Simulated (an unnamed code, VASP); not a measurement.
# SnTe3 in VASP and in the unnamed code

```
CELL_PARAMETERS angstrom
5.04689 0.00000 0.00000
-2.52345 4.37074 0.00000
0.00000 0.00000 6.20771
ATOMIC_POSITIONS crystal
Sn 0.00000 0.00000 0.96383
Te 0.53820 0.00000 0.26911
Te 0.00000 0.53820 0.26911
Te 0.46180 0.46180 0.26911
```

Alike in both runs: task single point; functional PBE; k mesh 6 × 6 × 4; occupations gaussian, width 0.1 eV; no spin polarisation.

```csv
,VASP,unnamed code
version,VASP 6.6.1,unnamed code
potentials or method,"VASP PAW PBE potentials, release 64 (Sn_d, Te), cutoff 520 eV","scalar-relativistic, plane waves, PAW"
valence electrons in the cell,32,62
```

```tsv
	VASP	unnamed code	unnamed code less VASP
gap on the k mesh at the Fermi level (eV)	none	none	-
rms of the force components (eV/Å)	1.355	1.348	-0.0067
```

Atom by atom the forces differ by 0.008 eV/Å (rms over components). A gap of «none» marks a metal or a gap that the smearing closes. VASP's potentials hold 32 valence electrons a cell and the unnamed code's 62, so a difference there can come from the potentials and not from the codes.

Spin-orbit coupling is off throughout.

How long it took:

- unnamed code: 5 s of wall time on 1 thread of an Intel Xeon 6975P-C (Granite Rapids), started by `dft run input.yaml --threads 1 --pin off --max-ram 2560MiB --backend cpu --events-out ev --progress --plain --runs-dir out`.

Each run was timed once on a shared host, so it is rough. A time includes anything else that the run computed. The unnamed code was a development build. These times show the scale of the cost.
